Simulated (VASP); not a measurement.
# Y (P6_3/mmc) in VASP: notebook

Runs on Y. Level: PBE. Tasks: single point.

Everything below comes from runs of VASP 6.6.1. Logs are shortened: lines on timing, memory, paths and dates and some standing lists are left out, and cuts for length are marked.

### Step 1. The cell of the first run

Symmetry: P6_3/mmc, No. 194, hexagonal system. Conventional cell: a = 2.656 Å, b = 2.656 Å, c = 8.524 Å, α = 90.00°, β = 90.00°, γ = 120.00°. Within 3.5 Å of Y (site symmetry -3m) lie 12 Y at 2.63 to 2.66 Å. Within 3.5 Å of Y (site symmetry -6m2) lie 12 Y at 2.63 to 2.66 Å.

### Step 2. Single point, PBE

Contents of INCAR:

```
ALGO = Normal
EDIFF = 1E-6
ENCUT = 520
GGA = PE
ISIF = 2
ISMEAR = -1
LASPH = True
LCHARG = True
LELF = True
LREAL = False
LVHAR = True
LWAVE = False
NBANDS = 30
NELM = 60
PREC = Accurate
SIGMA = 0.08
```

Contents of KPOINTS:

```
k-points
0
Gamma
  10 10 3
```

Contents of POSCAR:

```
Y
1.0
    2.6559989219      0.0000000000      0.0000000000
   -1.3279994609      2.3001625388      0.0000000000
    0.0000000000      0.0000000000      8.5239514257
Y
4
Direct
    0.0000000000      0.0000000000      0.0000000000
    0.0000000000      0.0000000000      0.5000000000
    0.3333333333      0.6666666667      0.2500000000
    0.6666666667      0.3333333333      0.7500000000
```

Potentials or basis: VASP PAW PBE potentials, release 64 (Y_sv).

The run is started by

```
$ cat potpaw_PBE.64/Y_sv/POTCAR > POTCAR
$ mpirun -np 1 vasp_std > vasp.out
```

OUTCAR:

```text
EDIFF = 1E-6
   ENCUT = 520
   GGA = PE
   ISIF = 2
   ISMEAR = -1
   LASPH = True
   LREAL = False
   NELM = 60
   PREC = Accurate

 ion  position               nearest neighbor table
   1  0.000  0.000  0.000-   3 2.63   4 2.63   3 2.63   4 2.63   4 2.63   3 2.63   4 3.73   3 3.73
                             3 3.73   4 3.73   3 3.73   4 3.73   2 4.26   2 4.26
   2  0.000  0.000  0.500-   3 2.63   4 2.63   3 2.63   4 2.63   4 2.63   3 2.63   4 3.73   3 3.73
                             3 3.73   4 3.73   3 3.73   4 3.73   1 4.26   1 4.26
   3  0.333  0.667  0.250-   1 2.63   2 2.63   1 2.63   2 2.63   1 2.63   2 2.63   1 3.73   2 3.73
                             1 3.73   2 3.73   1 3.73   2 3.73
   4  0.667  0.333  0.750-   1 2.63   2 2.63   1 2.63   2 2.63   1 2.63   2 2.63   1 3.73   2 3.73
                             1 3.73   2 3.73   1 3.73   2 3.73

  LATTYP: Found a hexagonal cell.
 ALAT       =     2.6559989219
 C/A-ratio  =     3.2093203636

  Lattice vectors:

 A1 = (   2.6559989219,   0.0000000000,   0.0000000000)
 A2 = (  -1.3279994609,   2.3001625388,   0.0000000000)
 A3 = (   0.0000000000,   0.0000000000,   8.5239514257)

Analysis of symmetry for initial positions (statically):
=====================================================================
 Subroutine PRICEL returns:
 Original cell was already a primitive cell.

 Routine SETGRP: Setting up the symmetry group for a
 hexagonal supercell.

 Subroutine GETGRP returns: Found 24 space group operations
 (whereof 12 operations were pure point group operations)
 out of a pool of 24 trial point group operations.

The static configuration has the point symmetry D_3d.
 The point group associated with its full space group is D_6h.

Analysis of symmetry for dynamics (positions and initial velocities):
=====================================================================
 Subroutine PRICEL returns:
 Original cell was already a primitive cell.

 Routine SETGRP: Setting up the symmetry group for a
 hexagonal supercell.

 Subroutine GETGRP returns: Found 24 space group operations
 (whereof 12 operations were pure point group operations)
 out of a pool of 24 trial point group operations.

The dynamic configuration has the point symmetry D_3d.
 The point group associated with its full space group is D_6h.

 Subroutine INISYM returns: Found 24 space group operations
 (whereof 12 operations are pure point group operations),
 and found     1 'primitive' translations
[... 97 lines left out ...]
   ENCUT  =  520.0 eV  38.22 Ry    6.18 a.u.   4.94  4.94 15.85*2*pi/ulx,y,z
   NELM   =     60;   NELMIN=  2; NELMDL= -5     # of ELM steps
   EDIFF  = 0.1E-05   stopping-criterion for ELM
   LREAL  =      F    real-space projection
   EDIFFG = 0.1E-04   stopping-criterion for IOM
   NSW    =      0    number of steps for IOM
   IBRION =     -1    ionic relax: 0-MD 1-quasi-New 2-CG
   NFREE  =      0    steps in history (QN), initial steepest desc. (CG)
   ISIF   =      2    stress and relaxation
   ISYM   =      2    0-nonsym 1-usesym 2-fastsym
   POTIM  = 0.5000    time-step for ionic-motion
   TEBEG  =    0.0;   TEEND  =   0.0 temperature during run
   PSTRESS=    0.0 pullay stress
   NELECT =      44.0000    total number of electrons
   NUPDOWN=      -1.0000    fix difference up-down
   EMIN   =  10.00;   EMAX   =-10.00  energy-range for DOS
   EFERMI =   0.00;   METHOD = LEGACY
   ISMEAR =    -1;   SIGMA  =   0.08  broadening in eV -4-tet -1-fermi 0-gaus
   EFERMI_NEDOS =   21; number of points for ismear=-14 and -15
   IALGO  =     38    algorithm
   IMIX   =      4    mixing-type and parameters
     AMIX     =   0.40;   BMIX     =  1.00
     AMIX_MAG =   1.60;   BMIX_MAG =  1.00
  volume/ion in A,a.u.               =      13.02        87.85
  Fermi-wavevector in a.u.,A,eV,Ry     =   1.547687  2.924705 32.590531  2.395336
  Thomas-Fermi vector in A             =   2.652745
   LORBIT       =      0    0 simple, 1 ext, 2 COOP (PROOUT), +10 PAW based schemes
   GGA     = PE    functional components
   LHFCALC =     F    Hartree Fock is set to
   AEXX    =    0.0000 exact exchange contribution
   IVDW    =     0    specifies the selected vdW correction
   LEPSILON=     F    determine dielectric tensor
   LRPA    =     F    only Hartree local field effects (RPA)
 non-spin polarized calculation
  energy-cutoff  :      520.00
  volume of cell :       52.07
 maximum number of plane-waves:      1430
 NGX is ok and might be reduce to    20

 number of electron      44.0000004 magnetization

 Free energy of the ion-electron system (eV)
  ---------------------------------------------------
  ext. energy  EPLUGINS =         0.00000000
  ---------------------------------------------------
  free energy    TOTEN  =        -7.37634150 eV

  energy without entropy =       -7.30064683  energy(sigma->0) =       -7.33849417

 E-fermi :   9.5563     XC(G=0): -13.7985

 val. band max:        9.5457262854   @ k =   0.3000   0.1000   0.0000
 cond. band min:       9.5614146751   @ k =   0.2000   0.2000   0.3333
 fundamental gap:      0.0156883898
 Fermi energy:         9.5563077853

 k-point     1 :       0.0000    0.0000    0.0000
  band No.  band energies     occupation
      1     -34.0858      2.00000
      2     -33.2377      2.00000
      3     -33.1857      2.00000
      4     -32.1555      2.00000
      5     -16.5289      2.00000
      6     -13.5057      2.00000
[... 781 lines left out ...]
     29      15.7456      0.00000
     30      16.8093      0.00000

 [... further k-points ...]

------------------------ aborting loop because EDIFF is reached ----------------------------------------

  FORCE on cell =-STRESS in cart. coord.  units (eV):
  Direction    XX          YY          ZZ          XY          YZ          ZX
  --------------------------------------------------------------------------------------
  -------------------------------------------------------------------------------------
  Total       47.7351784     47.7351784     48.1570476      0.0000000      0.0000000      0.0000000
  in kB     1468.6616211   1468.6616211   1481.6412108      0.0000000      0.0000000      0.0000000
  external PRESSURE =    1472.9881510 kB  Pullay stress =       0.0000000 kB

 VOLUME and BASIS-vectors are now :
 -----------------------------------------------------------------------------
  energy-cutoff  :      520.00
  volume of cell :       52.07
      direct lattice vectors                 reciprocal lattice vectors
     2.655998922  0.000000000  0.000000000     0.376506177  0.217375943  0.000000000
    -1.327999461  2.300162539  0.000000000     0.000000000  0.434751885  0.000000000
     0.000000000  0.000000000  8.523951426     0.000000000  0.000000000  0.117316483

 POSITION                                       TOTAL-FORCE (eV/Angst)
 -----------------------------------------------------------------------------------
      0.00000      0.00000      0.00000        -0.000000      0.000000      0.000000
      0.00000      0.00000      4.26198         0.000000      0.000000      0.000000
     -0.00000      1.53344      2.13099         0.000000     -0.000000     -0.000000
      1.32800      0.76672      6.39296        -0.000000      0.000000      0.000000
 -----------------------------------------------------------------------------------
    total drift:                                0.000000     -0.000000      0.000000

  FREE ENERGIE OF THE ION-ELECTRON SYSTEM (eV)
  ---------------------------------------------------
  free  energy   TOTEN  =        -7.3763415016 eV

  energy  without entropy=       -7.3006468336  energy(sigma->0) =       -7.33849417
```

OSZICAR:

```text
N       E                     dE             d eps       ncg     rms          rms(c)
DAV:   1     0.269863894834E+03    0.26986E+03   -0.23797E+04  1680   0.159E+03
DAV:   2     0.125203405922E+02   -0.25734E+03   -0.24847E+03  1904   0.380E+02
DAV:   3    -0.616449048324E+01   -0.18685E+02   -0.17931E+02  2562   0.672E+01
DAV:   4    -0.713474052657E+01   -0.97025E+00   -0.86899E+00  2148   0.138E+01
DAV:   5    -0.719525178662E+01   -0.60511E-01   -0.58490E-01  2210   0.186E+00    0.965E+01
DAV:   6    -0.689921391266E+01    0.29604E+00   -0.13244E+00  2680   0.476E+00    0.558E+01
DAV:   7    -0.735341185505E+01   -0.45420E+00   -0.22910E+00  2736   0.521E+00    0.553E+00
DAV:   8    -0.737949383470E+01   -0.26082E-01   -0.29525E-01  1830   0.379E+00    0.127E+00
DAV:   9    -0.737702110425E+01    0.24727E-02   -0.24580E-02  2198   0.108E+00    0.605E-01
DAV:  10    -0.737642619333E+01    0.59491E-03   -0.25315E-03  2000   0.333E-01    0.307E-01
DAV:  11    -0.737633834413E+01    0.87849E-04   -0.86242E-04  1948   0.230E-01    0.318E-02
DAV:  12    -0.737634061328E+01   -0.22691E-05   -0.76238E-05  2154   0.503E-02    0.223E-02
DAV:  13    -0.737634189079E+01   -0.12775E-05   -0.42553E-06  1658   0.150E-02    0.610E-03
DAV:  14    -0.737634150162E+01    0.38917E-06   -0.62215E-07  1150   0.407E-03
   1 F= -.73763415E+01 E0= -.73384942E+01  d E =-.756947E-01
```

Run time: 76 s. Hardware: 1 thread of Intel Xeon Platinum 8259CL at 2.50GHz (Skylake/Cascade Lake), shared host; peak memory 0.19 GiB.

Results:

```yaml
Free_energy: -7.3763 eV
Pressure: 147.3 GPa
Band_gap_on_the_k_mesh: zero (bands 22 and 23 overlap by 2.11 eV)
```

Stress tensor (GPa, compression positive):
```
146.87   0.00   0.00
  0.00 146.87   0.00
  0.00   0.00 148.16
```

Caveat: the cell stands under pressure.

### Step 3. Single point, PBE (13.02 Å³/atom)

Contents of INCAR:

```
SYSTEM = Y
  PREC = Accurate
  ENCUT = 520
  EDIFF = 1E-6
  ISMEAR = -1
  SIGMA = 0.08
  LREAL = .FALSE.
  LASPH = .TRUE.
  NELM = 60
  ALGO = Normal
  ISIF = 2
  LWAVE = .FALSE.
  LCHARG = .TRUE.
  GGA = PE
  LELF = .TRUE.
  LVHAR = .TRUE.
  NBANDS = 30
```

Contents of KPOINTS:

```
regular mesh
0
G
  10 10 3
  0 0 0
```

POSCAR is that of step 2.

Potentials or basis: VASP PAW PBE potentials, release 64 (Y_sv).

The run is started by

```
$ cat potpaw_PBE.64/Y_sv/POTCAR > POTCAR
$ mpirun -np 1 vasp_std > vasp.out
```

Wall time 27 s (1 thread of Intel Xeon 6975P-C (Granite Rapids), shared host); peak memory 0.18 GiB.

Results (log left out):

```yaml
Free_energy: -7.3763 eV
Pressure: 147.3 GPa
Band_gap_on_the_k_mesh: zero (bands 22 and 23 overlap by 2.11 eV)
```

Stress tensor (GPa, compression positive):
```
146.87   0.00   0.00
  0.00 146.87   0.00
  0.00   0.00 148.16
```

Levels at points of the mesh, in eV from the Fermi level:
```csv
k point,band 19,band 20,band 21,band 22,band 23,band 24,band 25,band 26
"(0.00, 0.00, 0.00)",-2.37,-2.29,1.16,1.16,1.37,1.37,2.04,2.40
"(0.50, 0.00, 0.00)",-4.04,-3.21,-2.55,-0.91,-0.77,1.01,1.19,3.91
```

Caveat: the cell stands under pressure.

### Step 4. Single point, PBE (16.27 Å³/atom)

This run uses another cell than the first one, of 16.27 Å³/atom.

Contents of INCAR:

```
PREC = Accurate ; ENCUT = 520
EDIFF = 1E-7 ; ISMEAR = -1
SIGMA = 0.08 ; LREAL = False
LASPH = True ; NELM = 60
ALGO = Normal ; ISIF = 2
LWAVE = False ; LCHARG = False
GGA = PE ; NBANDS = 30
```

Contents of KPOINTS:

```
Automatic mesh
0
Gamma
  10 10 3
```

Contents of POSCAR:

```
Y
1.0
    2.8702305473      0.0000000000      0.0000000000
   -1.4351152737      2.4856925687      0.0000000000
    0.0000000000      0.0000000000      9.1237463633
Y
4
Direct
    0.0000000000      0.0000000000      0.0000000000
    0.0000000000      0.0000000000      0.5000000000
    0.3333333333      0.6666666667      0.2500000000
    0.6666666667      0.3333333333      0.7500000000
```

Potentials or basis: VASP PAW PBE potentials, release 64 (Y_sv).

The run is started by

```
$ cat potpaw_PBE.64/Y_sv/POTCAR > POTCAR
$ mpirun -np 1 vasp_std > vasp.out
```

OUTCAR:

```text
PREC = Accurate
   ENCUT = 520
   EDIFF = 1E-7
   ISMEAR = -1
   LREAL = False
   LASPH = True
   NELM = 60
   ISIF = 2
   GGA = PE

 ion  position               nearest neighbor table
   1  0.000  0.000  0.000-   3 2.82   4 2.82   4 2.82   3 2.82   4 2.82   3 2.82   3 4.02   4 4.02
                             3 4.02   4 4.02   3 4.02   4 4.02
   2  0.000  0.000  0.500-   3 2.82   4 2.82   4 2.82   3 2.82   4 2.82   3 2.82   3 4.02   4 4.02
                             3 4.02   4 4.02   3 4.02   4 4.02
   3  0.333  0.667  0.250-   1 2.82   2 2.82   1 2.82   2 2.82   1 2.82   2 2.82   1 4.02   2 4.02
[... 999 lines left out ...]
  --------------------------------------------------------------------------------------
  -------------------------------------------------------------------------------------
  Total       31.1506688     31.1506688     31.2296848     -0.0000000     -0.0000000      0.0000000
  in kB      766.7266478    766.7266478    768.6715085     -0.0000000     -0.0000000      0.0000000
  external PRESSURE =     767.3749347 kB  Pullay stress =       0.0000000 kB

 VOLUME and BASIS-vectors are now :
 -----------------------------------------------------------------------------
  energy-cutoff  :      520.00
  volume of cell :       65.09
      direct lattice vectors                 reciprocal lattice vectors
     2.870230547  0.000000000  0.000000000     0.348404068  0.201151183  0.000000000
    -1.435115274  2.485692569  0.000000000     0.000000000  0.402302365  0.000000000
     0.000000000  0.000000000  9.123746363     0.000000000  0.000000000  0.109604099

 POSITION                                       TOTAL-FORCE (eV/Angst)
 -----------------------------------------------------------------------------------
      0.00000      0.00000      0.00000         0.000000      0.000000      0.000000
      0.00000      0.00000      4.56187        -0.000000      0.000000      0.000000
     -0.00000      1.65713      2.28094         0.000000     -0.000000     -0.000000
      1.43512      0.82856      6.84281        -0.000000      0.000000     -0.000000
 -----------------------------------------------------------------------------------
    total drift:                               -0.000000      0.000000      0.000000

  FREE ENERGIE OF THE ION-ELECTRON SYSTEM (eV)
  ---------------------------------------------------
  free  energy   TOTEN  =       -16.0982874303 eV

  energy  without entropy=      -16.0332471789  energy(sigma->0) =      -16.06576730
```

stdout:

```text
POSCAR found type information on POSCAR Y
 POSCAR found :  1 types and       4 ions
 scaLAPACK will be used
 LDA part: xc-table for (Slater+PW92), standard interpolation
 POSCAR, INCAR and KPOINTS ok, starting setup
 FFT: planning ... GRIDC
 FFT: planning ... GRID_SOFT
 FFT: planning ... GRID
 WAVECAR not read
 entering main loop
```

Wall time 27 s (1 thread of Intel Xeon 8481C, shared host); peak memory 0.22 GiB.

Results:

| Quantity | Value |
| --- | --- |
| Free energy | -16.0983 eV |
| Pressure | 76.7 GPa |
| Band gap on the k mesh | zero (bands 22 and 23 overlap by 2.17 eV) |

Caveat: the cell stands under pressure.

(Continued in part 2 of 2.)

The gap in the log of VASP goes by the Fermi energy; the results here count the filled bands.